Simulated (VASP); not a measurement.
# Sn2TeO3 (P6mm) in VASP: single point with PBE

Aim: the single point of Sn2TeO3 with PBE.

Everything below comes from runs of VASP 6.6.1. Logs are shortened: lines on timing, memory, paths and dates and some standing lists are left out, and cuts for length are marked.

## (1) The cell of the first run

Symmetry: P6mm, No. 183, hexagonal system. The conventional cell has a = 4.663 Å, b = 4.663 Å, c = 6.398 Å, α = 90.00°, β = 90.00°, γ = 120.00°. Within 2.8 Å of Sn (site symmetry 3m) lie 1 O at 2.10 Å and 3 Sn at 2.69 Å. Te (site symmetry 6mm) has 1 O at 1.80 Å within 2.4 Å. O (site symmetry 3m) has 1 Sn at 2.10 Å and 3 O at 2.69 Å and 3 Te at 2.71 Å within 2.8 Å. O (site symmetry 6mm) has 1 Te at 1.80 Å within 2.4 Å.

The cell was generated, and may not be a known phase.

## (2) Single point, PBE

INCAR reads:

```
PREC = Accurate
ENCUT = 600
EDIFF = 1E-6
ISMEAR = 0
SIGMA = 0.15
LREAL = False
LASPH = True
NELM = 120
ALGO = Normal
ISIF = 2
LWAVE = False
LCHARG = False
GGA = PE
NBANDS = 35
GGA_COMPAT = False
```

KPOINTS reads:

```
regular mesh
0
Gamma
  3 3 2
```

POSCAR reads:

```
Sn2TeO3
1.0
    4.6627341709     -0.0000000029      0.0000000000
   -2.3313670830      4.0380462446      0.0000000000
    0.0000000000      0.0000000000      6.3978254938
Sn Te O
2 1 3
Direct
    0.3333333333      0.6666666667      0.9202457601
    0.6666666667      0.3333333333      0.9202457601
    0.0000000000      0.0000000000      0.2994709578
    0.3333333333      0.6666666667      0.2485935255
    0.6666666667      0.3333333333      0.2485935255
    0.0000000000      0.0000000000      0.5814534708
```

Potentials or basis: VASP PAW PBE potentials, release 64 (Sn_d, Te, O).

The run is started by

```bash
> cat potpaw_PBE.64/Sn_d/POTCAR potpaw_PBE.64/Te/POTCAR potpaw_PBE.64/O/POTCAR > POTCAR
> mpirun -np 1 vasp_std > vasp.out
```

OUTCAR:

```text
PREC = Accurate
   ENCUT = 600
   EDIFF = 1E-6
   ISMEAR = 0
   LREAL = False
   LASPH = True
   NELM = 120
   ISIF = 2
   GGA = PE

 ion  position               nearest neighbor table
   1  0.333  0.667  0.920-   4 2.10   2 2.69   2 2.69   2 2.69   3 3.62   3 3.62   3 3.62
   2  0.667  0.333  0.920-   5 2.10   1 2.69   1 2.69   1 2.69   3 3.62   3 3.62   3 3.62
   3  0.000  0.000  0.299-   6 1.80   5 2.71   4 2.71   5 2.71   4 2.71   5 2.71   4 2.71   2 3.62
                             1 3.62   1 3.62   2 3.62   2 3.62   1 3.62
   4  0.333  0.667  0.249-   1 2.10   3 2.71   3 2.71   3 2.71
   5  0.667  0.333  0.249-   2 2.10   3 2.71   3 2.71   3 2.71
   6  0.000  0.000  0.581-   3 1.80

  LATTYP: Found a hexagonal cell.
 ALAT       =     4.6627341709
 C/A-ratio  =     1.3721188597

  Lattice vectors:

 A1 = (   4.6627341709,  -0.0000000029,   0.0000000000)
 A2 = (  -2.3313670830,   4.0380462446,   0.0000000000)
 A3 = (   0.0000000000,   0.0000000000,   6.3978254938)

Analysis of symmetry for initial positions (statically):
=====================================================================
 Subroutine PRICEL returns:
 Original cell was already a primitive cell.

 Routine SETGRP: Setting up the symmetry group for a
 hexagonal supercell.

 Subroutine GETGRP returns: Found 12 space group operations
 (whereof 12 operations were pure point group operations)
 out of a pool of 24 trial point group operations.

The static configuration has the point symmetry C_6v.

Analysis of symmetry for dynamics (positions and initial velocities):
=====================================================================
 Subroutine PRICEL returns:
 Original cell was already a primitive cell.

 Routine SETGRP: Setting up the symmetry group for a
 hexagonal supercell.

 Subroutine GETGRP returns: Found 12 space group operations
 (whereof 12 operations were pure point group operations)
 out of a pool of 24 trial point group operations.

The dynamic configuration has the point symmetry C_6v.

 Subroutine INISYM returns: Found 12 space group operations
 (whereof 12 operations are pure point group operations),
 and found     1 'primitive' translations

----------------------------------------------------------------------------------------

                                     Primitive cell

  volume of cell :     120.4604

  direct lattice vectors                    reciprocal lattice vectors
     4.662734171 -0.000000003  0.000000000     0.214466440  0.123822257  0.000000000
    -2.331367083  4.038046245  0.000000000     0.000000000  0.247644514  0.000000000
     0.000000000  0.000000000  6.397825494     0.000000000  0.000000000  0.156303107

  length of vectors
     4.662734171  4.662734171  6.397825494     0.247644514  0.247644514  0.156303107

  position of ions in fractional coordinates (direct lattice)
     0.333333333  0.666666667  0.920245760
     0.666666667  0.333333333  0.920245760
     0.000000000  0.000000000  0.299470958
     0.333333333  0.666666667  0.248593525
     0.666666667  0.333333333  0.248593525
     0.000000000  0.000000000  0.581453471

  ion indices of the primitive-cell ions
   primitive index   ion index
                 1           1
                 2           2
                 3           3
                 4           4
                 5           5
                 6           6

----------------------------------------------------------------------------------------

 KPOINTS: regular mesh

Automatic generation of k-mesh.
 Grid dimensions read from file:
 generate k-points for:    3    3    2

 Generating k-lattice:

  Cartesian coordinates                     Fractional coordinates (reciprocal lattice)
     0.071488813  0.041274086  0.000000000     0.333333333  0.000000000  0.000000000
     0.000000000  0.082548171  0.000000000     0.000000000  0.333333333  0.000000000
     0.000000000  0.000000000  0.078151553     0.000000000  0.000000000  0.500000000

  Length of vectors
     0.082548171  0.082548171  0.078151553

  Shift w.r.t. Gamma in fractional coordinates (k-lattice)
     0.000000000  0.000000000  0.000000000

 Subroutine IBZKPT returns following result:
 ===========================================

 Found      6 irreducible k-points:

 Following reciprocal coordinates:
            Coordinates               Weight
  0.000000  0.000000  0.000000      1.000000
  0.333333  0.000000  0.000000      6.000000
  0.333333  0.333333  0.000000      2.000000
  0.000000  0.000000  0.500000      1.000000
  0.333333  0.000000  0.500000      6.000000
  0.333333  0.333333  0.500000      2.000000
   k-points           NKPTS =      6   k-points in BZ     NKDIM =      6   number of bands    NBANDS=     35
   number of dos      NEDOS =    301   number of ions     NIONS =      6
   total plane-waves  NPLWV =  86400
   dimension x,y,z NGX =    40 NGY =   40 NGZ =   54
   dimension x,y,z NGXF=    80 NGYF=   80 NGZF=  108
   ions per type =               2   1   3
   NGX,Y,Z   is equivalent  to a cutoff of  14.26, 14.26, 14.03 a.u.
   NGXF,Y,Z  is equivalent  to a cutoff of  28.52, 28.52, 28.06 a.u.
 SYSTEM =  unknown system
   PREC   = accura    normal or accurate (medium, high low for compatibility)
   ISTART =      0    job   : 0-new  1-cont  2-samecut
   ICHARG =      2    charge: 1-file 2-atom 10-const
   ISPIN  =      1    spin polarized calculation?
   LNONCOLLINEAR =      F non collinear calculations
   LSORBIT =      F    spin-orbit coupling
   LASPH  =      T    aspherical Exc in radial PAW
   ENCUT  =  600.0 eV  44.10 Ry    6.64 a.u.   9.31  9.31 12.78*2*pi/ulx,y,z
   NELM   =    120;   NELMIN=  2; NELMDL= -5     # of ELM steps
   EDIFF  = 0.1E-05   stopping-criterion for ELM
   LREAL  =      F    real-space projection
   EDIFFG = 0.1E-04   stopping-criterion for IOM
   NSW    =      0    number of steps for IOM
   IBRION =     -1    ionic relax: 0-MD 1-quasi-New 2-CG
   NFREE  =      0    steps in history (QN), initial steepest desc. (CG)
   ISIF   =      2    stress and relaxation
   ISYM   =      2    0-nonsym 1-usesym 2-fastsym
   POTIM  = 0.5000    time-step for ionic-motion
   TEBEG  =    0.0;   TEEND  =   0.0 temperature during run
   PSTRESS=    0.0 pullay stress
   NELECT =      52.0000    total number of electrons
   NUPDOWN=      -1.0000    fix difference up-down
   EMIN   =  10.00;   EMAX   =-10.00  energy-range for DOS
   EFERMI =   0.00;   METHOD = LEGACY
   ISMEAR =     0;   SIGMA  =   0.15  broadening in eV -4-tet -1-fermi 0-gaus
   EFERMI_NEDOS =   21; number of points for ismear=-14 and -15
   IALGO  =     38    algorithm
   IMIX   =      4    mixing-type and parameters
     AMIX     =   0.40;   BMIX     =  1.00
     AMIX_MAG =   1.60;   BMIX_MAG =  1.00
  volume/ion in A,a.u.               =      20.08       135.48
  Fermi-wavevector in a.u.,A,eV,Ry     =   1.237261  2.338083 20.827985  1.530814
  Thomas-Fermi vector in A             =   2.371835
   LORBIT       =      0    0 simple, 1 ext, 2 COOP (PROOUT), +10 PAW based schemes
   GGA     = PE    functional components
   LHFCALC =     F    Hartree Fock is set to
   AEXX    =    0.0000 exact exchange contribution
   IVDW    =     0    specifies the selected vdW correction
   LEPSILON=     F    determine dielectric tensor
   LRPA    =     F    only Hartree local field effects (RPA)
 non-spin polarized calculation
 Gauss-broadening in eV      SIGMA  =   0.15
  energy-cutoff  :      600.00
  volume of cell :      120.46
 maximum number of plane-waves:      4069
 NGX is ok and might be reduce to    40

 number of electron      52.0000004 magnetization

 Free energy of the ion-electron system (eV)
  ---------------------------------------------------
  ext. energy  EPLUGINS =         0.00000000
  ---------------------------------------------------
  free energy    TOTEN  =       -27.41613787 eV

  energy without entropy =      -27.41605647  energy(sigma->0) =      -27.41609717

 E-fermi :   5.3649     XC(G=0):  -9.4798

 val. band max:        5.0114145530   @ k =   0.0000   0.0000   0.0000
 cond. band min:       5.7109849452   @ k =   0.0000   0.0000   0.0000
 fundamental gap:      0.6995703922
 Fermi energy:         5.3648706765

 k-point     1 :       0.0000    0.0000    0.0000
  band No.  band energies     occupation
      1     -16.4176      2.00000
      2     -16.1985      2.00000
      3     -16.1985      2.00000
      4     -16.1408      2.00000
      5     -16.1408      2.00000
      6     -16.0149      2.00000
[... 27 lines left out ...]
     34      12.4267      0.00000
     35      13.1533      0.00000

 k-point     2 :       0.3333    0.0000    0.0000
  band No.  band energies     occupation
      1     -16.4051      2.00000
      2     -16.3363      2.00000
      3     -16.3281      2.00000
      4     -16.1584      2.00000
      5     -16.1054      2.00000
      6     -16.0178      2.00000
[... 27 lines left out ...]
     34      12.2098      0.00000
     35      13.4480      0.00000

 k-point     3 :       0.3333    0.3333    0.0000
  band No.  band energies     occupation
      1     -16.4569      2.00000
      2     -16.3445      2.00000
      3     -16.3445      2.00000
      4     -16.1770      2.00000
      5     -16.0240      2.00000
      6     -16.0240      2.00000
[... 27 lines left out ...]
     34      12.5288      0.00000
     35      14.3828      0.00000

 k-point     4 :       0.0000    0.0000    0.5000
  band No.  band energies     occupation
      1     -16.4163      2.00000
      2     -16.1984      2.00000
      3     -16.1984      2.00000
      4     -16.1408      2.00000
      5     -16.1408      2.00000
      6     -16.0143      2.00000
[... 27 lines left out ...]
     34      13.1226      0.00000
     35      13.2647      0.00000

 k-point     5 :       0.3333    0.0000    0.5000
  band No.  band energies     occupation
      1     -16.4042      2.00000
      2     -16.3363      2.00000
      3     -16.3279      2.00000
      4     -16.1584      2.00000
      5     -16.1059      2.00000
      6     -16.0173      2.00000
[... 27 lines left out ...]
     34      12.0340      0.00000
     35      13.5780      0.00000

 k-point     6 :       0.3333    0.3333    0.5000
  band No.  band energies     occupation
      1     -16.4567      2.00000
      2     -16.3441      2.00000
      3     -16.3441      2.00000
      4     -16.1780      2.00000
      5     -16.0241      2.00000
      6     -16.0241      2.00000
[... 27 lines left out ...]
     34      12.9838      0.00000
     35      13.4107      0.00000

------------------------ aborting loop because EDIFF is reached ----------------------------------------

  FORCE on cell =-STRESS in cart. coord.  units (eV):
  Direction    XX          YY          ZZ          XY          YZ          ZX
  --------------------------------------------------------------------------------------
  -------------------------------------------------------------------------------------
  Total       -0.1615137     -0.1615137      0.0499271      0.0000000      0.0000000      0.0000000
  in kB       -2.1482050     -2.1482050      0.6640530      0.0000000      0.0000000      0.0000000
  external PRESSURE =      -1.2107856 kB  Pullay stress =       0.0000000 kB

 VOLUME and BASIS-vectors are now :
 -----------------------------------------------------------------------------
  energy-cutoff  :      600.00
  volume of cell :      120.46
      direct lattice vectors                 reciprocal lattice vectors
     4.662734171 -0.000000003  0.000000000     0.214466440  0.123822257  0.000000000
    -2.331367083  4.038046245  0.000000000     0.000000000  0.247644514  0.000000000
     0.000000000  0.000000000  6.397825494     0.000000000  0.000000000  0.156303107

 POSITION                                       TOTAL-FORCE (eV/Angst)
 -----------------------------------------------------------------------------------
      0.00000      2.69203      5.88757        -0.000000      0.000000     -0.030383
      2.33137      1.34602      5.88757         0.000000     -0.000000     -0.030383
      0.00000      0.00000      1.91596         0.000000     -0.000000     -0.121854
      0.00000      2.69203      1.59046         0.000000      0.000000      0.006904
      2.33137      1.34602      1.59046        -0.000000     -0.000000      0.006904
      0.00000      0.00000      3.72004         0.000000     -0.000000      0.168813
 -----------------------------------------------------------------------------------
    total drift:                               -0.000000     -0.000000      0.000055

  FREE ENERGIE OF THE ION-ELECTRON SYSTEM (eV)
  ---------------------------------------------------
  free  energy   TOTEN  =       -27.4161378679 eV

  energy  without entropy=      -27.4160564682  energy(sigma->0) =      -27.41609717
```

It took 42 s on 1 thread of Intel Xeon Platinum 8259CL at 2.50GHz (Skylake/Cascade Lake), shared host; peak memory 0.28 GiB.

Results:

- Free energy: -27.4161 eV
- Pressure: -0.1 GPa
- Largest force: 0.169 eV/Å
- Band gap on the k mesh: 0.70 eV

Forces in eV/Å, atoms in the order of the input:
```
Sn   0.000  0.000 -0.030
Sn   0.000  0.000 -0.030
Te   0.000  0.000 -0.122
O    0.000  0.000  0.007
O    0.000  0.000  0.007
O    0.000  0.000  0.169
```

Caveat: the k points lie up to 0.52 Å⁻¹ apart; semilocal functionals underestimate gaps, and a narrow one can read as zero; spin-orbit coupling is left out, which moves the levels of the heavy elements.
